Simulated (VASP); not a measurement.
Write the native input for VASP 6.6.1 that does the following.

- Task: single point
- Functional: PBEsol
- Potentials or basis: VASP PAW PBE potentials, release 64 (B, N)
- Cutoff: 600 eV
- k mesh: 6 × 6 × 6
- Occupations: gaussian, width 0.01 eV
- Spin: no spin polarisation
- Dipole correction: no
- Further INCAR settings: ALGO = Normal; EDIFF = 1e-06; NBANDS = 11

The structure of BN lies in POSCAR:

```
BN
1.0
    0.0000000000      1.8048254535      1.8048254535
    1.8048254535      0.0000000000      1.8048254535
    1.8048254535      1.8048254535      0.0000000000
B N
1 1
Direct
    0.0000000000      0.0000000000      0.0000000000
    0.2500000000      0.2500000000      0.2500000000
```

One way to write it, as run:

INCAR

```
PREC = Accurate
ENCUT = 600
EDIFF = 1E-6
ISMEAR = 0
SIGMA = 0.01
LREAL = False
LASPH = True
NELM = 120
ALGO = Normal
ISIF = 2
LWAVE = False
LCHARG = False
GGA = PS
NBANDS = 11
GGA_COMPAT = False
```

KPOINTS

```
regular mesh
0
Gamma
  6 6 6
```

Potentials or basis: VASP PAW PBE potentials, release 64 (B, N).

Command:

```sh
$ cat potpaw_PBE.64/B/POTCAR potpaw_PBE.64/N/POTCAR > POTCAR
$ mpirun -np 1 vasp_std > vasp.out
```

It gave:

```
Pressure               : -0.9 GPa
Band gap on the k mesh : 4.28 eV, indirect (least direct gap 8.78 eV)
```

Caveat: the k points lie up to 0.50 Å⁻¹ apart; the PAW data sets were made with another functional, which shifts forces and pressure a little.

It took 5.5 s on 1 thread of Intel Xeon 8259CL, with other jobs on the host, peak memory 0.12 GiB.
